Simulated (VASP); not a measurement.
# WC (P-6m2) in VASP: single point with PBE

Aim: the single point of WC with PBE.

All numbers are computed with VASP 6.6.1; they aren't measurements. Logs are shortened: lines on timing, memory, paths and dates and some standing lists are left out, and cuts for length are marked.

## Step 1: The cell of the first run

Symmetry: P-6m2, No. 187, hexagonal system. Conventional cell: a = 2.922 Å, b = 2.922 Å, c = 2.847 Å, α = 90.00°, β = 90.00°, γ = 120.00°. W (site symmetry -6m2) has 6 C at 2.21 Å and 8 W at 2.85 to 2.92 Å within 3.0 Å. C (site symmetry -6m2) has 6 W at 2.21 Å and 8 C at 2.85 to 2.92 Å within 3.0 Å.

## Step 2: Single point, PBE

The input, INCAR:

```
SYSTEM = WC
  PREC = Accurate
  ENCUT = 600
  EDIFF = 1E-6
  ISMEAR = 0
  SIGMA = 0.1
  LREAL = .FALSE.
  LASPH = .TRUE.
  NELM = 120
  ALGO = Normal
  ISIF = 2
  LWAVE = .FALSE.
  LCHARG = .FALSE.
  GGA = PE
  NBANDS = 16
  GGA_COMPAT = .FALSE.
```

The input, KPOINTS:

```
Automatic mesh
0
G
  18 18 14
  0 0 0
```

The input, POSCAR:

```
WC
1.0
    2.9218906160      0.0000000000      0.0000000000
   -1.4609453080      2.5304315006      0.0000000000
    0.0000000000      0.0000000000      2.8472552196
W C
1 1
Direct
    0.0000000000      0.0000000000      0.0000000000
    0.3333333333      0.6666666667      0.5000000000
```

Potentials or basis: VASP PAW PBE potentials, release 64 (W_sv, C).

Run with:

```bash
$ cat potpaw_PBE.64/W_sv/POTCAR potpaw_PBE.64/C/POTCAR > POTCAR
$ mpirun -np 1 vasp_std > vasp.out
```

OUTCAR:

```text
SYSTEM = WC
   PREC = Accurate
   ENCUT = 600
   EDIFF = 1E-6
   ISMEAR = 0
   LREAL = .FALSE.
   LASPH = .TRUE.
   NELM = 120
   ISIF = 2
   GGA = PE

 ion  position               nearest neighbor table
   1  0.000  0.000  0.000-   2 2.21   2 2.21   2 2.21   2 2.21   2 2.21   2 2.21
   2  0.333  0.667  0.500-   1 2.21   1 2.21   1 2.21   1 2.21   1 2.21   1 2.21

  LATTYP: Found a hexagonal cell.
 ALAT       =     2.9218906160
 C/A-ratio  =     0.9744564714

  Lattice vectors:

 A1 = (   2.9218906160,   0.0000000000,   0.0000000000)
 A2 = (  -1.4609453080,   2.5304315006,   0.0000000000)
 A3 = (   0.0000000000,   0.0000000000,   2.8472552196)

Analysis of symmetry for initial positions (statically):
=====================================================================
 Subroutine PRICEL returns:
 Original cell was already a primitive cell.

 Routine SETGRP: Setting up the symmetry group for a
 hexagonal supercell.

 Subroutine GETGRP returns: Found 12 space group operations
 (whereof 12 operations were pure point group operations)
 out of a pool of 24 trial point group operations.

The static configuration has the point symmetry D_3h.

Analysis of symmetry for dynamics (positions and initial velocities):
=====================================================================
 Subroutine PRICEL returns:
 Original cell was already a primitive cell.

 Routine SETGRP: Setting up the symmetry group for a
 hexagonal supercell.

 Subroutine GETGRP returns: Found 12 space group operations
 (whereof 12 operations were pure point group operations)
 out of a pool of 24 trial point group operations.

The dynamic configuration has the point symmetry D_3h.

 Subroutine INISYM returns: Found 12 space group operations
 (whereof 12 operations are pure point group operations),
 and found     1 'primitive' translations

----------------------------------------------------------------------------------------

                                     Primitive cell

  volume of cell :      21.0516

  direct lattice vectors                    reciprocal lattice vectors
     2.921890616  0.000000000  0.000000000     0.342244160  0.197594758  0.000000000
    -1.460945308  2.530431501  0.000000000     0.000000000  0.395189516  0.000000000
     0.000000000  0.000000000  2.847255220     0.000000000  0.000000000  0.351215442

  length of vectors
     2.921890616  2.921890616  2.847255220     0.395189516  0.395189516  0.351215442
[... 80 lines left out ...]
   NELM   =    120;   NELMIN=  2; NELMDL= -5     # of ELM steps
   EDIFF  = 0.1E-05   stopping-criterion for ELM
   LREAL  =      F    real-space projection
   EDIFFG = 0.1E-04   stopping-criterion for IOM
   NSW    =      0    number of steps for IOM
   IBRION =     -1    ionic relax: 0-MD 1-quasi-New 2-CG
   NFREE  =      0    steps in history (QN), initial steepest desc. (CG)
   ISIF   =      2    stress and relaxation
   ISYM   =      2    0-nonsym 1-usesym 2-fastsym
   POTIM  = 0.5000    time-step for ionic-motion
   TEBEG  =    0.0;   TEEND  =   0.0 temperature during run
   PSTRESS=    0.0 pullay stress
   NELECT =      18.0000    total number of electrons
   NUPDOWN=      -1.0000    fix difference up-down
   EMIN   =  10.00;   EMAX   =-10.00  energy-range for DOS
   EFERMI =   0.00;   METHOD = LEGACY
   ISMEAR =     0;   SIGMA  =   0.10  broadening in eV -4-tet -1-fermi 0-gaus
   EFERMI_NEDOS =   21; number of points for ismear=-14 and -15
   IALGO  =     38    algorithm
   IMIX   =      4    mixing-type and parameters
     AMIX     =   0.40;   BMIX     =  1.00
     AMIX_MAG =   1.60;   BMIX_MAG =  1.00
  volume/ion in A,a.u.               =      10.53        71.03
  Fermi-wavevector in a.u.,A,eV,Ry     =   1.553832  2.936316 32.849817  2.414393
  Thomas-Fermi vector in A             =   2.658006
   LORBIT       =      0    0 simple, 1 ext, 2 COOP (PROOUT), +10 PAW based schemes
   GGA     = PE    functional components
   LHFCALC =     F    Hartree Fock is set to
   AEXX    =    0.0000 exact exchange contribution
   IVDW    =     0    specifies the selected vdW correction
   LEPSILON=     F    determine dielectric tensor
   LRPA    =     F    only Hartree local field effects (RPA)
 non-spin polarized calculation
 Gauss-broadening in eV      SIGMA  =   0.10
  energy-cutoff  :      600.00
  volume of cell :       21.05
 maximum number of plane-waves:       720
 NGX is ok and might be reduce to    24

 number of electron      18.0000000 magnetization

 Free energy of the ion-electron system (eV)
  ---------------------------------------------------
  ext. energy  EPLUGINS =         0.00000000
  ---------------------------------------------------
  free energy    TOTEN  =       -22.45085806 eV

  energy without entropy =      -22.44946481  energy(sigma->0) =      -22.45016144

 E-fermi :  10.8627     XC(G=0): -13.7199

 val. band max:       10.8538059589   @ k =   0.4444  -0.0000   0.5000
 cond. band min:      10.8730151541   @ k =   0.4444   0.0556   0.4286
 fundamental gap:      0.0192091952
 Fermi energy:        10.8627135109

 k-point     1 :       0.0000    0.0000    0.0000
  band No.  band energies     occupation
      1     -63.1597      2.00000
      2     -27.1362      2.00000
      3     -27.0457      2.00000
      4     -27.0457      2.00000
      5      -3.4659      2.00000
      6       6.6453      2.00000
[... 433 lines left out ...]
      3     -27.2779      2.00000
      4     -27.0316      2.00000
      5      -0.1471      2.00000
      6       4.0735      2.00000
[... 8 lines left out ...]
     15      24.4735      0.00000
     16      28.2021      0.00000

 [... further k-points ...]

------------------------ aborting loop because EDIFF is reached ----------------------------------------

  FORCE on cell =-STRESS in cart. coord.  units (eV):
  Direction    XX          YY          ZZ          XY          YZ          ZX
  --------------------------------------------------------------------------------------
  -------------------------------------------------------------------------------------
  Total        0.1089577      0.1089577      0.1434315      0.0000000      0.0000000      0.0000000
  in kB        8.2924616      8.2924616     10.9161647      0.0000000      0.0000000      0.0000000
  external PRESSURE =       9.1670293 kB  Pullay stress =       0.0000000 kB

 VOLUME and BASIS-vectors are now :
 -----------------------------------------------------------------------------
  energy-cutoff  :      600.00
  volume of cell :       21.05
      direct lattice vectors                 reciprocal lattice vectors
     2.921890616  0.000000000  0.000000000     0.342244160  0.197594758  0.000000000
    -1.460945308  2.530431501  0.000000000     0.000000000  0.395189516  0.000000000
     0.000000000  0.000000000  2.847255220     0.000000000  0.000000000  0.351215442

 POSITION                                       TOTAL-FORCE (eV/Angst)
 -----------------------------------------------------------------------------------
      0.00000      0.00000      0.00000         0.000000     -0.000000      0.000000
     -0.00000      1.68695      1.42363        -0.000000      0.000000      0.000000
 -----------------------------------------------------------------------------------
    total drift:                               -0.000000      0.000000     -0.000000

  FREE ENERGIE OF THE ION-ELECTRON SYSTEM (eV)
  ---------------------------------------------------
  free  energy   TOTEN  =       -22.4508580611 eV

  energy  without entropy=      -22.4494648093  energy(sigma->0) =      -22.45016144
```

OSZICAR:

```text
N       E                     dE             d eps       ncg     rms          rms(c)
DAV:   1     0.119672686000E+03    0.11967E+03   -0.10259E+04  9488   0.138E+03
DAV:   2    -0.219565770632E+02   -0.14163E+03   -0.13692E+03 11272   0.358E+02
DAV:   3    -0.255120392735E+02   -0.35555E+01   -0.35426E+01 10472   0.530E+01
DAV:   4    -0.255315535915E+02   -0.19514E-01   -0.19513E-01 12448   0.446E+00
DAV:   5    -0.255317049106E+02   -0.15132E-03   -0.15132E-03 10336   0.373E-01    0.315E+01
DAV:   6    -0.225392548914E+02    0.29925E+01   -0.58371E+00 11520   0.259E+01    0.814E+00
DAV:   7    -0.224793322827E+02    0.59923E-01   -0.44050E-01  9928   0.511E+00    0.604E+00
DAV:   8    -0.224521091839E+02    0.27223E-01   -0.67699E-02 10744   0.224E+00    0.105E+00
DAV:   9    -0.224509273971E+02    0.11818E-02   -0.31111E-03 10408   0.445E-01    0.125E-01
DAV:  10    -0.224508594827E+02    0.67914E-04   -0.31213E-04 11528   0.199E-01    0.612E-02
DAV:  11    -0.224508587979E+02    0.68479E-06   -0.12072E-05 10712   0.320E-02    0.997E-03
DAV:  12    -0.224508580611E+02    0.73680E-06   -0.26622E-06 10440   0.152E-02
   1 F= -.22450858E+02 E0= -.22450161E+02  d E =-.139325E-02
```

stdout:

```text
POSCAR found type information on POSCAR W C
 POSCAR found :  2 types and       2 ions
 scaLAPACK will be used
 LDA part: xc-table for (Slater+PW92), standard interpolation
 POSCAR, INCAR and KPOINTS ok, starting setup
 FFT: planning ... GRIDC
 FFT: planning ... GRID_SOFT
 FFT: planning ... GRID
 WAVECAR not read
 entering main loop
```

Wall time 67 s (1 thread of Intel Xeon (Emerald Rapids), shared host); peak memory 0.24 GiB.

Results:

| Quantity | Value |
| --- | --- |
| Free energy | -22.4509 eV |
| Pressure | 0.9 GPa |
| Band gap on the k mesh | zero (bands 9 and 10 overlap by 1.20 eV) |

Levels at points of the mesh, in eV from the Fermi level:
```tsv
k point	band 6	band 7	band 8	band 9	band 10	band 11	band 12	band 13
(0.00, 0.00, 0.00)	-4.22	-3.27	-3.27	0.11	3.18	3.18	5.56	5.56
(0.50, 0.00, 0.00)	-6.96	-3.53	-3.49	-0.46	2.32	4.45	4.79	6.79
(0.00, 0.00, 0.50)	-8.55	-1.98	-1.98	-0.56	-0.56	3.65	4.49	4.49
(0.50, 0.00, 0.50)	-6.36	-4.24	-4.14	0.27	4.34	5.22	6.52	9.04
```

Caveat: spin-orbit coupling is left out, which moves the levels of the heavy elements.
